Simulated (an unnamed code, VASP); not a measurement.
# TiSn2O6: VASP beside the unnamed code

```
Ti Sn O
1.0
     0.00059    3.15890   -0.00038
    -0.24768   -0.00077    4.82155
     7.47758   -1.57742   -0.02552
Ti Sn O
1 2 6
Direct
  0.06207 0.50000 0.00006
  0.33723 0.97832 0.68836
  0.64905 0.02163 0.31165
  0.43078 0.67882 0.88099
  0.76649 0.78677 0.54832
  0.08629 0.80389 0.18612
  0.90003 0.19613 0.81388
  0.21828 0.21327 0.45165
  0.54978 0.32116 0.11897
```

Change from the starting cell: cell x1, atoms moved at random (sigma 0.05 Å) and cell strained at random (1.5 %), then relaxed without symmetry.

Alike in both runs: functional PBE; k mesh 4 × 4 × 4; occupations gaussian, width 0.1 eV; no spin polarisation.

The unnamed code relaxed the structure, and its values are those at the end. VASP's run is a single point on that final structure, the one shown.

|  | VASP | unnamed code |
| --- | --- | --- |
| version | VASP 6.6.1 | unnamed code |
| potentials or method | VASP PAW PBE potentials, release 64 (Ti_sv, Sn_d, O) | scalar-relativistic, plane waves, PAW |
| plane-wave cutoff (eV) | 520 | 420 |
| valence electrons in the cell | 76 | 76 |

```tsv
	VASP	unnamed code	unnamed code less VASP
gap on the k mesh at the Fermi level (eV)	2.16	2.19	+0.029
least direct gap on the mesh (eV)	2.29	2.31	+0.017
pressure (GPa)	0.6	0.0	-0.60
rms of the force components (eV/Å)	0.028	0.004	-0.0237
```

The k mesh is coarse, so the values compare programs but aren't converged.

Cost of the runs:

|  | VASP | unnamed code |
| --- | --- | --- |
| wall time | not given | 35 s |
| run on | 1 core | 4 threads |
| processor | virtual AMD Turin | AMD EPYC 9R45 (Zen 5) |
| launch command | `mpirun -np 1 vasp_std > vasp.out` | `dft run input.yaml --threads 4 --pin off --max-ram 8192MiB --backend cpu --events-out ev --progress --plain --runs-dir out` |

Each run was timed once on a shared host, so it is rough. The unnamed code's time covers its whole relaxation, of 14 steps. The unnamed code was a development build. These times show the scale of the cost.
